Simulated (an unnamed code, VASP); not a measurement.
HfN in VASP and in the unnamed code

INCAR

```
SYSTEM = HfN
PREC     = Accurate       ! precision mode
ENCUT    = 520            ! plane-wave cutoff, eV
EDIFF    = 1E-7           ! SCF threshold, eV
ISMEAR   = -1             ! smearing method
SIGMA    = 0.02           ! smearing width, eV
LREAL    = .False.        ! projectors in reciprocal space
LASPH    = .True.         ! aspherical terms in the spheres
NELM     = 150            ! most SCF steps
ALGO     = Normal         ! electronic algorithm
ISIF     = 2              ! what is computed and relaxed
LWAVE    = .False.        ! write WAVECAR
LCHARG   = .False.        ! write CHGCAR
LMAXMIX  = 4              ! l up to which the mixer works
LDAU     = .True.         ! DFT+U
LDAUTYPE = 2            
LDAUL    = 2 -1           ! shell
LDAUU    = 6 0            ! U, eV
LDAUJ    = 0 0          
LDAUPRINT= 1            
LDIPOL   = .True.       
IDIPOL   = 3            
DIPOL    = 0.5 0.5 0.500
GGA      = PE             ! functional
NBANDS   = 32             ! bands
```

KPOINTS

```
regular mesh
0
Gamma
  9 7 1
  0 0 0
```

POSCAR

```
HfN
1.0
    3.2157240931      0.0000000000      0.0000000000
    0.0000000000      4.5477206253      0.0000000000
    0.0000000000      0.0000000000     19.2157000000
Hf N
3 3
Direct
    0.0000000000      0.2500000000      0.4163256063
    0.5000000000      0.7500000000      0.5000000000
    0.0000000000      0.2500000000      0.5836743937
    0.0000000000      0.7500000000      0.4163256063
    0.5000000000      0.2500000000      0.5000000000
    0.0000000000      0.7500000000      0.5836743937
```

Input for the unnamed code:

```yaml
crystal:
  lattice:
    - [3.2157240931, 0.0, 0.0]
    - [0.0, 4.5477206253, 0.0]
    - [0.0, 0.0, 19.2157]
  atoms:
    - { symbol: Hf, position: [0.0, 0.25, 0.4163256063] }
    - { symbol: "N", position: [0.0, 0.75, 0.4163256063] }
    - { symbol: Hf, position: [0.5, 0.75, 0.5] }
    - { symbol: "N", position: [0.5, 0.25, 0.5] }
    - { symbol: Hf, position: [0.0, 0.25, 0.5836743937] }
    - { symbol: "N", position: [0.0, 0.75, 0.5836743937] }
kpoints:
  mp_grid: { grid: [9, 7, 1] }
scf:
  occupations: { method: fermi_dirac, width: 0.02 }
hamiltonian:
  xc: pbe
  pseudopotentials: { kind: all_electron, lapw: { basis_error: 0.001 } }
  hubbard: { sites: [{ species: Hf, l: d, u_eff: 6.0 }], double_counting: fll }
output:
  forces: true
  stress: true
  eigenvalues: true
  populations: true
efield:
  axis: 3
  amplitude: 0
  dipole_correction: true
```

Alike in both runs: task single point; functional PBE; k mesh 9 × 7 × 1; occupations fermi-dirac, width 0.02 eV; no spin polarisation; Hubbard terms Hf d U = 6.0 eV.

|  | VASP | unnamed code |
| --- | --- | --- |
| version | VASP 6.6.1 | unnamed code |
| potentials or method | VASP PAW PBE potentials, release 64 (Hf_pv, N), cutoff 520 eV | all-electron LAPW, scalar-relativistic |

The unnamed code gave:

- gap on the k mesh at the Fermi level (eV): none
- rms of the force components (eV/Å): 0.593

**Question.** Estimate VASP's values.

**Answer.** gap on the k mesh at the Fermi level (eV): none; rms of the force components (eV/Å): 0.525.

The programs project onto different local orbitals, so the same U acts differently, and such runs can settle in different states. A gap of «none» marks a metal or a gap that the smearing closes. The unnamed code ran all-electron here, and VASP with PAW potentials. The unnamed code's warnings: filled band counts differ across k points.

Neither program's run includes spin-orbit coupling.

Cost of the runs:

- unnamed code: 92 s of wall time on 2 threads of an AMD EPYC 9R45 (Zen 5), started by `dft run input.yaml --threads 2 --pin off --max-ram 4096MiB --backend cpu --events-out ev --progress --plain --runs-dir out`.

Each run was timed once on a shared host, so it is rough. A time includes anything else that the run computed. The unnamed code was a development build. These times show the scale of the cost.
